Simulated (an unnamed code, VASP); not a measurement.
## Two plane-wave programs on Al3C2

The input INCAR:

```
SYSTEM = Al3C2
PREC = Accurate
ENCUT = 600
EDIFF = 1E-7
ISMEAR = 0
SIGMA = 0.2
LREAL = .FALSE.
LASPH = .TRUE.
NELM = 80
ALGO = Normal
ISIF = 3
LWAVE = .FALSE.
LCHARG = .FALSE.
GGA = PE
IBRION = 2
NSW = 80
EDIFFG = -0.025
```

The input KPOINTS:

```
regular mesh
0
G
  8 4 8
  0 0 0
```

File POSCAR:

```
Al3C2
1.0
    1.5358042820     -2.6582226048     -0.0069106762
   -4.5306867123     -2.6139247509     -0.0009985124
   -0.0064391780      1.7512933269     -6.7897677727
Al C
6 4
Direct
    0.4841318820      0.4892875629      0.0161153075
   -0.0215395013      0.0060731707      0.0051733129
    0.6532616956      0.8951511888      0.3080865141
    0.1591765536      0.4159519680      0.3334597648
    0.8866148672      0.5689396413      0.6857901195
    0.3643592029      0.1032544321      0.6657020700
    0.3645819638      0.7975879648      0.8272151547
    0.9023819775      0.3172309204      0.8047956331
    0.1171230866      0.7192390123      0.1778373715
    0.5899082720      0.1872841390      0.1758247519
```

Input for the unnamed code:

```yaml
crystal:
  lattice:
    - [1.535804282, -2.6582226048, -0.0069106762]
    - [-4.5306867123, -2.6139247509, -0.0009985124]
    - [-0.006439178, 1.7512933269, -6.7897677727]
  atoms:
    - { symbol: Al, position: [0.484131882, 0.4892875629, 0.0161153075] }
    - { symbol: Al, position: [-0.0215395013, 0.0060731707, 0.0051733129] }
    - { symbol: Al, position: [0.6532616956, 0.8951511888, 0.3080865141] }
    - { symbol: Al, position: [0.1591765536, 0.415951968, 0.3334597648] }
    - { symbol: Al, position: [0.8866148672, 0.5689396413, 0.6857901195] }
    - { symbol: Al, position: [0.3643592029, 0.1032544321, 0.66570207] }
    - { symbol: C, position: [0.3645819638, 0.7975879648, 0.8272151547] }
    - { symbol: C, position: [0.9023819775, 0.3172309204, 0.8047956331] }
    - { symbol: C, position: [0.1171230866, 0.7192390123, 0.1778373715] }
    - { symbol: C, position: [0.589908272, 0.187284139, 0.1758247519] }
basis:
  ecutwfc: 420
kpoints:
  mp_grid: { grid: [8, 4, 8] }
hamiltonian:
  xc: pbe
scf:
  occupations: { method: gaussian, width: 0.2 }
  lower_state_search: "off"
output:
  forces: true
  stress: true
  eigenvalues: true
relax:
  adjacent_minimum: "off"
  f_tol: 0.025
  max_steps: 60
  cell: { stress_tol: 0.25 }
```

Change from the starting cell: cell x2, atoms moved at random (sigma 0.1 Å) and cell strained at random (1.5 %), then relaxed without symmetry.

Alike in both runs: task relaxation of cell and atoms; functional PBE; k mesh 8 × 4 × 8; occupations gaussian, width 0.2 eV; no spin polarisation.

```csv
,VASP,unnamed code
version,VASP 6.6.1,unnamed code
potentials or method,"VASP PAW PBE potentials, release 64 (Al, C)","scalar-relativistic, plane waves, PAW"
plane-wave cutoff (eV),600,420
valence electrons in the cell,34,34
```

|  | VASP | unnamed code | unnamed code less VASP |
| --- | --- | --- | --- |
| gap on the k mesh at the Fermi level, each at its own relaxed structure (eV) | none | none | - |
| relaxed volume (Å³/atom) | 11.47 | 11.48 | +0.009 |
| relaxed length of the cell vector where the two differ most in proportion (Å) | 6.964 | 6.982 | +0.0174 |

A gap of «none» marks a metal or a gap that the smearing closes.

Time and hardware:

|  | unnamed code | VASP |
| --- | --- | --- |
| wall time | 5.3 min | not given |
| run on | 1 thread | 1 core |
| processor | Intel Xeon at 2.7 GHz | AMD EPYC 7R43 (Zen 3) |
| launch command | `dft run input.yaml --threads 1 --pin off --max-ram 2560MiB --backend cpu --events-out ev --progress --plain --runs-dir out` | `mpirun -np 1 vasp_std > vasp.out` |

Each run was timed once on a host shared with other jobs, which can slow it. The unnamed code's time covers its whole relaxation, of 9 steps. The unnamed code was a development build.
